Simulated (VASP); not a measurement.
A run of VASP 6.6.1:

Contents of INCAR:

```
  ALGO = Normal
  EDIFF = 1E-6
  ENCUT = 500
  GGA_COMPAT = False
  ISIF = 2
  ISMEAR = 0
  LASPH = True
  LCHARG = False
  LREAL = False
  LWAVE = False
  NBANDS = 17
  NELM = 120
  PREC = Accurate
  SIGMA = 0.1
```

Contents of KPOINTS:

```
k-points
0
Gamma
  12 12 12
```

Contents of POSCAR:

```
SnTe
1.0
    0.0000000000      3.1179263808      3.1179263808
    3.1179263808      0.0000000000      3.1179263808
    3.1179263808      3.1179263808      0.0000000000
Sn Te
1 1
Direct
    0.0000000000      0.0000000000      0.0000000000
    0.5000000000      0.5000000000      0.5000000000
```

Potentials or basis: VASP PAW LDA potentials, release 64 (Sn_d, Te).

Run with:

```sh
$ cat potpaw_LDA.64/Sn_d/POTCAR potpaw_LDA.64/Te/POTCAR > POTCAR
$ mpirun -np 1 vasp_std > vasp.out
```

Hardware: 1 thread of Intel(R) Xeon(R) Processor (Emerald Rapids), with other jobs on the host.

Question: Estimate the wall time of this run.

Answer: Run time: 20 s on 1 thread of Intel(R) Xeon(R) Processor (Emerald Rapids) (shared host), peak memory 0.2 GiB. Counts: scf iterations 12, k points 72.
